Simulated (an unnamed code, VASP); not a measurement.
Two plane-wave programs on Si3N4

```
Si N
1.0
     0.00000    3.89372    3.89372
     3.89372    0.00000    3.89372
     3.89372    3.89372    0.00000
Si N
6 8
Direct
  0.12500 0.12500 0.62500
  0.12500 0.62500 0.12500
  0.62500 0.12500 0.12500
  0.12500 0.12500 0.12500
  0.75000 0.75000 0.75000
  0.50000 0.50000 0.50000
  0.36756 0.36756 0.36756
  0.35269 0.88244 0.88244
  0.88244 0.88244 0.35269
  0.88244 0.35269 0.88244
  0.36756 0.36756 0.89731
  0.36756 0.89731 0.36756
  0.88244 0.88244 0.88244
  0.89731 0.36756 0.36756
```

Alike in both runs: task relaxation of cell and atoms; functional PBE; k mesh 8 × 8 × 8; occupations gaussian, width 0.02 eV; no spin polarisation.

|  | VASP | unnamed code |
| --- | --- | --- |
| version | VASP 6.6.1 | unnamed code |
| potentials or method | VASP PAW PBE potentials, release 64 (Si, N) | scalar-relativistic, plane waves, PAW |
| plane-wave cutoff (eV) | 600 | 420 |
| valence electrons in the cell | 64 | 64 |

The unnamed code gave:

| Item | Value |
| --- | --- |
| gap on the k mesh at the Fermi level, each at its own relaxed structure (eV) | 3.35 |
| relaxed volume (Å³/atom) | 8.44 |
| relaxed length of the cell vector where the two differ most in proportion (Å) | 5.508 |

Task: What did VASP give for the same quantities?

Result: gap on the k mesh at the Fermi level, each at its own relaxed structure (eV): 3.34; relaxed volume (Å³/atom): 8.43; relaxed length of the cell vector where the two differ most in proportion (Å): 5.506.

How long it took:

- unnamed code: 12 s of wall time on 4 threads of an Intel Xeon Platinum 8259CL (Skylake/Cascade Lake), started by `dft run input.yaml --threads 4 --pin off --max-ram 10240MiB --backend cpu --events-out ev --progress --plain --runs-dir out`.

Each run was timed once on a host shared with other jobs, which can slow it. The unnamed code's time covers its whole relaxation, of 4 steps. The unnamed code was a development build.
